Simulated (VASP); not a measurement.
# KSi32 (a cell with a defect) in VASP: single point with PBE

Aim: the single point of KSi32 (a cell with a defect) with PBE.

Everything below comes from runs of VASP 6.6.1. Logs are shortened: lines on timing, memory, paths and dates and some standing lists are left out, and cuts for length are marked.

**1. The cell of the first run**

The cell holds a defect, 33 atoms: a = 9.474 Å, b = 9.474 Å, c = 9.474 Å, α = 109.47°, β = 109.47°, γ = 109.47°.

**2. Single point, PBE (with an interstitial atom, then relaxed in part)**

Contents of INCAR:

```
SYSTEM = KSi32
PREC = Accurate
ENCUT = 520
EDIFF = 1E-7
ISMEAR = 0
SIGMA = 0.02
LREAL = Auto
LASPH = .TRUE.
NELM = 80
ALGO = Normal
ISIF = 2
LWAVE = .FALSE.
LCHARG = .FALSE.
GGA = PE
NELECT = 136.0
NBANDS = 90
```

Contents of KPOINTS:

```
Automatic mesh
0
Gamma
  2 2 2
  0.5 0.5 0.5
```

Contents of POSCAR:

```
KSi32
1.0
    5.4700937555     -5.4700937555      5.4700937555
   -5.4700937555     -5.4700937555     -5.4700937555
    5.4700937555      5.4700937555     -5.4700937555
Si K
32 1
Direct
    0.4975147225      0.0000918167      0.7466242466
    0.7467268195      0.0000918850      0.4974015599
    0.7272631655      0.7268941768      0.7271572577
    0.0004712612      0.0000964800      0.2735977080
    0.0004810800      0.7463420631      0.4973746319
    0.0004776766      0.4971290448      0.7466185385
    0.2737129313      0.0000963577      0.0003647157
    0.2542472297      0.7508817887      0.2541315311
    0.2496769717      0.5030558432      0.5033261400
    0.2542524256      0.2538623772      0.7511372960
    0.4974838877      0.7463405021      0.0003652261
    0.5034373915      0.5030518915      0.2495751083
    0.5034457042      0.2493093719      0.5033305267
    0.7467179739      0.4971266005      0.0003624080
    0.7512467759      0.2538648012      0.2541386206
    0.0004649452      0.2733064801      0.0003593559
    0.5004975428      0.2500931080      0.7503635877
    0.7504821643      0.2500990825      0.5003861532
    0.7414381886      0.0000963343      0.7413269268
    0.0004412481      0.2591269323      0.2594042565
    0.0004931731      0.0001081621      0.5166649695
    0.0004758201      0.7410406890      0.7412885176
    0.2595185516      0.2591390932      0.0003317535
    0.2595185301      0.0000839792      0.2594155444
    0.2504890837      0.7500897597      0.5003716980
    0.2504656560      0.5000978957      0.7503522871
    0.5167671205      0.0001079117      0.0003866977
    0.5004849680      0.7500836007      0.2503718525
    0.4842060560      0.4838245095      0.4841021523
    0.7414127250      0.7410548533      0.0003739231
    0.7504645866      0.5001002423      0.2503549717
    0.0004909864      0.5163862647      0.0003865860
    0.0005017494      0.0000932661      0.0003752049
```

Potentials or basis: VASP PAW PBE potentials, release 64 (Si, K_sv).

Command:

```console
> cat potpaw_PBE.64/Si/POTCAR potpaw_PBE.64/K_sv/POTCAR > POTCAR
> mpirun -np 1 vasp_std > vasp.out
```

OUTCAR:

```text
SYSTEM = KSi32
   PREC = Accurate
   ENCUT = 520
   EDIFF = 1E-7
   ISMEAR = 0
   LREAL = Auto
   LASPH = .TRUE.
   NELM = 80
   ISIF = 2
   GGA = PE
   NELECT = 136.0

 ion  position               nearest neighbor table
   1  0.498  0.000  0.747-  19 2.33  25 2.35  17 2.35  27 2.35
   2  0.747  0.000  0.497-  19 2.33  28 2.35  18 2.35  21 2.35
   3  0.727  0.727  0.727-  29 2.30  19 2.50  30 2.50  22 2.50  33 2.59
   4  0.000  0.000  0.274-  21 2.30  20 2.50  30 2.50  24 2.50  33 2.59
   5  0.000  0.746  0.497-  22 2.33  31 2.35  25 2.35  21 2.35
   6  0.000  0.497  0.747-  22 2.33  18 2.35  26 2.35  32 2.35
   7  0.274  0.000  0.000-  27 2.30  23 2.50  24 2.50  22 2.50  33 2.59
   8  0.254  0.751  0.254-  24 2.33  25 2.35  28 2.35  32 2.35
   9  0.250  0.503  0.503-  20 2.33  25 2.35  26 2.35  29 2.35
  10  0.254  0.254  0.751-  23 2.33  17 2.35  26 2.35  21 2.35
  11  0.497  0.746  0.000-  30 2.33  26 2.35  28 2.35  27 2.35
  12  0.503  0.503  0.250-  23 2.33  28 2.35  31 2.35  29 2.35
  13  0.503  0.249  0.503-  24 2.33  17 2.35  18 2.35  29 2.35
  14  0.747  0.497  0.000-  30 2.33  17 2.35  31 2.35  32 2.35
  15  0.751  0.254  0.254-  20 2.33  31 2.35  18 2.35  27 2.35
  16  0.000  0.273  0.000-  32 2.30  19 2.50  20 2.50  23 2.50  33 2.59
  17  0.500  0.250  0.750-  14 2.35  13 2.35  10 2.35   1 2.35
  18  0.750  0.250  0.500-   6 2.35  13 2.35  15 2.35   2 2.35
  19  0.741  0.000  0.741-   2 2.33   1 2.33   3 2.50  16 2.50  33 2.83
  20  0.000  0.259  0.259-  15 2.33   9 2.33   4 2.50  16 2.50  33 2.83
  21  0.000  0.000  0.517-   4 2.30  10 2.35   5 2.35   2 2.35
  22  0.000  0.741  0.741-   5 2.33   6 2.33   3 2.50   7 2.50  33 2.83
  23  0.260  0.259  0.000-  10 2.33  12 2.33  16 2.50   7 2.50  33 2.83
  24  0.260  0.000  0.259-   8 2.33  13 2.33   4 2.50   7 2.50  33 2.83
  25  0.250  0.750  0.500-   9 2.35   8 2.35   5 2.35   1 2.35
  26  0.250  0.500  0.750-   9 2.35   6 2.35  11 2.35  10 2.35
  27  0.517  0.000  0.000-   7 2.30  15 2.35  11 2.35   1 2.35
  28  0.500  0.750  0.250-  12 2.35   8 2.35  11 2.35   2 2.35
  29  0.484  0.484  0.484-   3 2.30  13 2.35  12 2.35   9 2.35
  30  0.741  0.741  0.000-  11 2.33  14 2.33   4 2.50   3 2.50  33 2.83
  31  0.750  0.500  0.250-  12 2.35  14 2.35  15 2.35   5 2.35
  32  0.000  0.516  0.000-  16 2.30   8 2.35   6 2.35  14 2.35
  33  0.001  0.000  0.000-   7 2.59   3 2.59  16 2.59   4 2.59  24 2.83  23 2.83  22 2.83  19 2.83
                            20 2.83  30 2.83

  LATTYP: Found a body centered cubic cell.
 ALAT       =    10.9401875110

  Lattice vectors:

 A1 = (   5.4700937555,  -5.4700937555,   5.4700937555)
 A2 = (  -5.4700937555,  -5.4700937555,  -5.4700937555)
 A3 = (   5.4700937555,   5.4700937555,  -5.4700937555)

Analysis of symmetry for initial positions (statically):
=====================================================================
 Subroutine PRICEL returns:
 Original cell was already a primitive cell.

 Routine SETGRP: Setting up the symmetry group for a
 body centered cubic supercell.

 Subroutine GETGRP returns: Found  1 space group operations
 (whereof  1 operations were pure point group operations)
 out of a pool of 48 trial point group operations.

The static configuration has the point symmetry C_1 .

Analysis of symmetry for dynamics (positions and initial velocities):
=====================================================================
 Subroutine PRICEL returns:
 Original cell was already a primitive cell.

 Routine SETGRP: Setting up the symmetry group for a
 body centered cubic supercell.

 Subroutine GETGRP returns: Found  1 space group operations
 (whereof  1 operations were pure point group operations)
 out of a pool of 48 trial point group operations.

The dynamic configuration has the point symmetry C_1 .

 Subroutine INISYM returns: Found  1 space group operations
 (whereof  1 operations are pure point group operations),
 and found     1 'primitive' translations

----------------------------------------------------------------------------------------

                                     Primitive cell

  volume of cell :     654.7030

  direct lattice vectors                    reciprocal lattice vectors
     5.470093755 -5.470093755  5.470093755     0.091406112 -0.091406112  0.000000000
    -5.470093755 -5.470093755 -5.470093755     0.000000000 -0.091406112 -0.091406112
     5.470093755  5.470093755 -5.470093755     0.091406112  0.000000000 -0.091406112

  length of vectors
     9.474480307  9.474480307  9.474480307     0.129267763  0.129267763  0.129267763

  position of ions in fractional coordinates (direct lattice)
     0.497514723  0.000091817  0.746624247
     0.746726819  0.000091885  0.497401560
     0.727263165  0.726894177  0.727157258
     0.000471261  0.000096480  0.273597708
     0.000481080  0.746342063  0.497374632
     0.000477677  0.497129045  0.746618539
[... 25 lines left out ...]
     0.000490986  0.516386265  0.000386586
     0.000501749  0.000093266  0.000375205

  ion indices of the primitive-cell ions
   primitive index   ion index
                 1           1
                 2           2
                 3           3
                 4           4
                 5           5
                 6           6
[... 25 lines left out ...]
                32          32
                33          33

----------------------------------------------------------------------------------------

 KPOINTS: Automatic mesh

Automatic generation of k-mesh.
 Grid dimensions read from file:
 generate k-points for:    2    2    2

 Generating k-lattice:

  Cartesian coordinates                     Fractional coordinates (reciprocal lattice)
     0.045703056 -0.045703056  0.000000000     0.500000000  0.000000000  0.000000000
     0.000000000 -0.045703056 -0.045703056     0.000000000  0.500000000  0.000000000
     0.045703056  0.000000000 -0.045703056     0.000000000  0.000000000  0.500000000

  Length of vectors
     0.064633881  0.064633881  0.064633881

  Shift w.r.t. Gamma in fractional coordinates (k-lattice)
     0.500000000  0.500000000  0.500000000

 Subroutine IBZKPT returns following result:
 ===========================================

 Found      4 irreducible k-points:

 Following reciprocal coordinates:
            Coordinates               Weight
  0.250000  0.250000  0.250000      2.000000
 -0.250000  0.250000  0.250000      2.000000
  0.250000 -0.250000  0.250000      2.000000
  0.250000  0.250000 -0.250000      2.000000
   k-points           NKPTS =      4   k-points in BZ     NKDIM =      4   number of bands    NBANDS=     90
   number of dos      NEDOS =    301   number of ions     NIONS =     33
   total plane-waves  NPLWV = 343000
   dimension x,y,z NGX =    70 NGY =   70 NGZ =   70
   dimension x,y,z NGXF=   140 NGYF=  140 NGZF=  140
   ions per type =              32   1
   NGX,Y,Z   is equivalent  to a cutoff of  12.28, 12.28, 12.28 a.u.
   NGXF,Y,Z  is equivalent  to a cutoff of  24.57, 24.57, 24.57 a.u.
 SYSTEM =  KSi32
   PREC   = accura    normal or accurate (medium, high low for compatibility)
   ISTART =      0    job   : 0-new  1-cont  2-samecut
   ICHARG =      2    charge: 1-file 2-atom 10-const
   ISPIN  =      1    spin polarized calculation?
   LNONCOLLINEAR =      F non collinear calculations
   LSORBIT =      F    spin-orbit coupling
   LASPH  =      T    aspherical Exc in radial PAW
   ENCUT  =  520.0 eV  38.22 Ry    6.18 a.u.  17.62 17.62 17.62*2*pi/ulx,y,z
   NELM   =     80;   NELMIN=  2; NELMDL= -5     # of ELM steps
   EDIFF  = 0.1E-06   stopping-criterion for ELM
   LREAL  =      T    real-space projection
   EDIFFG = 0.1E-05   stopping-criterion for IOM
   NSW    =      0    number of steps for IOM
   IBRION =     -1    ionic relax: 0-MD 1-quasi-New 2-CG
   NFREE  =      0    steps in history (QN), initial steepest desc. (CG)
   ISIF   =      2    stress and relaxation
   ISYM   =      2    0-nonsym 1-usesym 2-fastsym
   POTIM  = 0.5000    time-step for ionic-motion
   TEBEG  =    0.0;   TEEND  =   0.0 temperature during run
   PSTRESS=    0.0 pullay stress
   NELECT =     136.0000    total number of electrons
   NUPDOWN=      -1.0000    fix difference up-down
   EMIN   =  10.00;   EMAX   =-10.00  energy-range for DOS
   EFERMI =   0.00;   METHOD = LEGACY
   ISMEAR =     0;   SIGMA  =   0.02  broadening in eV -4-tet -1-fermi 0-gaus
   EFERMI_NEDOS =   21; number of points for ismear=-14 and -15
   IALGO  =     38    algorithm
   IMIX   =      4    mixing-type and parameters
     AMIX     =   0.40;   BMIX     =  1.00
     AMIX_MAG =   1.60;   BMIX_MAG =  1.00
  volume/ion in A,a.u.               =      19.84       133.88
  Fermi-wavevector in a.u.,A,eV,Ry     =   0.969556  1.832196 12.790013  0.940039
  Thomas-Fermi vector in A             =   2.099619
   LORBIT       =      0    0 simple, 1 ext, 2 COOP (PROOUT), +10 PAW based schemes
   GGA     = PE    functional components
   LHFCALC =     F    Hartree Fock is set to
   AEXX    =    0.0000 exact exchange contribution
   IVDW    =     0    specifies the selected vdW correction
   LEPSILON=     F    determine dielectric tensor
   LRPA    =     F    only Hartree local field effects (RPA)
 non-spin polarized calculation
 Gauss-broadening in eV      SIGMA  =   0.02
  energy-cutoff  :      520.00
  volume of cell :      654.70
 maximum number of plane-waves:     17628
 NGX is ok and might be reduce to    70

 number of electron     136.0000001 magnetization

 Free energy of the ion-electron system (eV)
  ---------------------------------------------------
  ext. energy  EPLUGINS =         0.00000000
  ---------------------------------------------------
  free energy    TOTEN  =      -176.59102926 eV

  energy without entropy =     -176.59102926  energy(sigma->0) =     -176.59102926

 E-fermi :   5.1594     XC(G=0):  -9.4363

 val. band max:        5.0426793651   @ k =   0.2500   0.2500   0.2500
 cond. band min:       6.3433660072   @ k =  -0.2500   0.2500   0.2500
 fundamental gap:      1.3006866421
 Fermi energy:         5.1594081074

 k-point     1 :       0.2500    0.2500    0.2500
  band No.  band energies     occupation
      1     -24.1501      2.00000
      2      -8.3349      2.00000
      3      -8.3347      2.00000
      4      -8.3346      2.00000
      5      -5.2586      2.00000
      6      -5.2586      2.00000
[... 72 lines left out ...]
     79       7.3725      0.00000
     80       7.4431      0.00000

 k-point     2 :      -0.2500    0.2500    0.2500
  band No.  band energies     occupation
      1     -24.1501      2.00000
      2      -8.3348      2.00000
      3      -8.3343      2.00000
      4      -8.3340      2.00000
      5      -5.7473      2.00000
      6      -4.8112      2.00000
[... 72 lines left out ...]
     79       8.0946      0.00000
     80       8.1455      0.00000

 k-point     3 :       0.2500   -0.2500    0.2500
  band No.  band energies     occupation
      1     -24.1501      2.00000
      2      -8.3350      2.00000
      3      -8.3341      2.00000
      4      -8.3340      2.00000
      5      -5.7473      2.00000
      6      -4.8113      2.00000
[... 72 lines left out ...]
     79       8.0946      0.00000
     80       8.1456      0.00000

 k-point     4 :       0.2500    0.2500   -0.2500
  band No.  band energies     occupation
      1     -24.1501      2.00000
      2      -8.3348      2.00000
      3      -8.3342      2.00000
      4      -8.3341      2.00000
      5      -5.7473      2.00000
      6      -4.8112      2.00000
[... 72 lines left out ...]
     79       8.0946      0.00000
     80       8.1455      0.00000
 [bands above 80 left out]

------------------------ aborting loop because EDIFF is reached ----------------------------------------

  FORCE on cell =-STRESS in cart. coord.  units (eV):
  Direction    XX          YY          ZZ          XY          YZ          ZX
  --------------------------------------------------------------------------------------
  -------------------------------------------------------------------------------------
  Total        5.4575334      5.4461852      5.4451887     -0.0030265     -0.0015046      0.0008111
  in kB       13.3555779     13.3278068     13.3253681     -0.0074065     -0.0036821      0.0019848
  external PRESSURE =      13.3362509 kB  Pullay stress =       0.0000000 kB

 VOLUME and BASIS-vectors are now :
 -----------------------------------------------------------------------------
  energy-cutoff  :      520.00
  volume of cell :      654.70
      direct lattice vectors                 reciprocal lattice vectors
     5.470093755 -5.470093755  5.470093755     0.091406112 -0.091406112  0.000000000
    -5.470093755 -5.470093755 -5.470093755     0.000000000 -0.091406112 -0.091406112
     5.470093755  5.470093755 -5.470093755     0.091406112  0.000000000 -0.091406112

 POSITION                                       TOTAL-FORCE (eV/Angst)
 -----------------------------------------------------------------------------------
      6.80505      1.36215     -1.36315         0.002040     -0.001627      0.001263
      6.80500     -1.36434      1.36333         0.002020      0.001219     -0.001529
      3.97964     -3.97676     -3.97560        -0.016592      0.016707      0.016868
      1.49866      1.49350     -1.49456         0.013294      0.015245     -0.014532
     -1.35924     -1.36451     -6.80062         0.001269      0.002070     -0.001625
      1.36734      1.36212     -6.80080        -0.001498     -0.000137     -0.001606
[... 25 lines left out ...]
     -2.81988     -2.82525     -2.82411         0.003132      0.005935      0.006305
      0.00429     -0.00120      0.00018         0.003955     -0.000250     -0.001124
 -----------------------------------------------------------------------------------
    total drift:                               -0.032831      0.006420      0.000178

  FREE ENERGIE OF THE ION-ELECTRON SYSTEM (eV)
  ---------------------------------------------------
  free  energy   TOTEN  =      -176.5910292627 eV

  energy  without entropy=     -176.5910292627  energy(sigma->0) =     -176.59102926
```

Wall time 7.8 min (1 thread of AMD EPYC 9755, shared host); peak memory 0.7 GiB.

Results:

```yaml
Free_energy: -176.5910 eV
Largest_force: 0.029 eV/Å
```

Forces on the atoms (eV/Å):
```
Si   0.002 -0.002  0.001
Si   0.002  0.001 -0.002
Si  -0.017  0.017  0.017
Si   0.013  0.015 -0.015
Si   0.001  0.002 -0.002
Si  -0.001  0.000 -0.002
Si   0.013 -0.014  0.015
Si   0.000 -0.001 -0.001
Si  -0.001  0.000  0.002
Si   0.001  0.001 -0.002
Si   0.002 -0.001  0.002
Si  -0.001  0.001  0.000
Si   0.000  0.001  0.000
Si  -0.001 -0.002  0.000
Si   0.002 -0.002  0.002
Si  -0.016 -0.015 -0.016
Si  -0.001  0.001  0.000
Si  -0.001  0.000  0.001
Si  -0.016  0.000  0.000
Si   0.001 -0.001 -0.014
Si  -0.006 -0.004  0.005
Si   0.001  0.000  0.014
Si   0.002 -0.015 -0.001
Si   0.018 -0.001  0.000
Si  -0.001 -0.001 -0.001
Si  -0.001  0.001  0.000
Si  -0.005  0.004 -0.003
Si  -0.001  0.000 -0.001
Si   0.003 -0.005 -0.005
Si   0.001  0.014  0.001
Si  -0.001  0.000  0.000
Si   0.003  0.006  0.006
K    0.004  0.000 -0.001
```

Levels at points of the mesh, in eV from the Fermi level:
```tsv
k point	band 65	band 66	band 67	band 68	band 69	band 70	band 71	band 72
(0.25, 0.25, 0.25)	-0.13	-0.12	-0.12	-0.12	1.89	1.89	1.89	1.95
```

Caveat: the cell carries a net charge on a neutralising background, which shifts energy and pressure; the cell differs from its parent crystal (with an interstitial atom, then relaxed in part); the cell is charged against a uniform background, so pressure and absolute levels hang on convention.
